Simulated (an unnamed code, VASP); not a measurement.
## SnS2: VASP beside the unnamed code

File INCAR:

```
SYSTEM = SnS2
  PREC = Accurate
  ENCUT = 500
  EDIFF = 1E-6
  ISMEAR = -1
  SIGMA = 0.05
  LREAL = .False.
  LASPH = .True.
  NELM = 120
  ALGO = Normal
  ISIF = 2
  LWAVE = .False.
  LCHARG = .False.
  GGA = PS
  NBANDS = 20
  GGA_COMPAT = .False.
```

Contents of KPOINTS:

```
regular mesh
0
Gamma
  8 8 5
  0 0 0
```

The input POSCAR:

```
SnS2
1.0
    3.6145764453      0.0000000000      0.0000000000
   -1.8072882227      3.1303150256      0.0000000000
    0.0000000000      0.0000000000      5.8286162630
Sn S
1 2
Direct
    0.0000000000      0.0000000000      0.0000000000
    0.6666666667      0.3333333333      0.7500000000
    0.3333333333      0.6666666667      0.2500000000
```

Contents of input.yaml:

```yaml
crystal:
  lattice:
    - [3.6145764453, 0.0, 0.0]
    - [-1.8072882227, 3.1303150256, 0.0]
    - [0.0, 0.0, 5.828616263]
  atoms:
    - { symbol: Sn, position: [0.0, 0.0, 0.0] }
    - { symbol: S, position: [0.6666666667, 0.3333333333, 0.75] }
    - { symbol: S, position: [0.3333333333, 0.6666666667, 0.25] }
kpoints:
  mp_grid: { grid: [8, 8, 5] }
scf:
  occupations: { method: fermi_dirac, width: 0.05 }
hamiltonian:
  xc: pbesol
  pseudopotentials: { kind: all_electron, lapw: { basis_error: 0.001 } }
output:
  forces: true
  stress: true
  eigenvalues: true
```

Change from the starting cell: volume scaled by 0.98.

Alike in both runs: task single point; functional PBEsol; k mesh 8 × 8 × 5; occupations fermi-dirac, width 0.05 eV; no spin polarisation.

|  | VASP | unnamed code |
| --- | --- | --- |
| version | VASP 6.6.1 | unnamed code |
| potentials or method | VASP PAW PBE potentials, release 64 (Sn_d, S), cutoff 500 eV | all-electron LAPW, scalar-relativistic |

The unnamed code gave:

| Quantity | Value |
| --- | --- |
| gap on the k mesh at the Fermi level (eV) | 1.42 |
| least direct gap on the mesh (eV) | 1.91 |
| pressure (GPa) | 3.0 |
| rms of the force components (eV/Å) | 0.143 |

Question: Estimate VASP's values.

Answer: gap on the k mesh at the Fermi level (eV): 1.43; least direct gap on the mesh (eV): 1.92; pressure (GPa): 2.9; rms of the force components (eV/Å): 0.144.

VASP's potentials were made for PBE, not for PBEsol. Atom by atom the forces differ by 0.001 eV/Å (rms over components). The unnamed code ran all-electron here, and VASP with PAW potentials.

Time and hardware:

- unnamed code: 7.2 s of wall time on 2 threads of an Arm Neoverse V2, started by `dft run input.yaml --threads 2 --pin off --max-ram 8192MiB --backend cpu --events-out ev --progress --plain --runs-dir out`.

Each run was timed once on a shared host, so it is rough. A time includes anything else that the run computed. The unnamed code was a development build. These times show the scale of the cost.
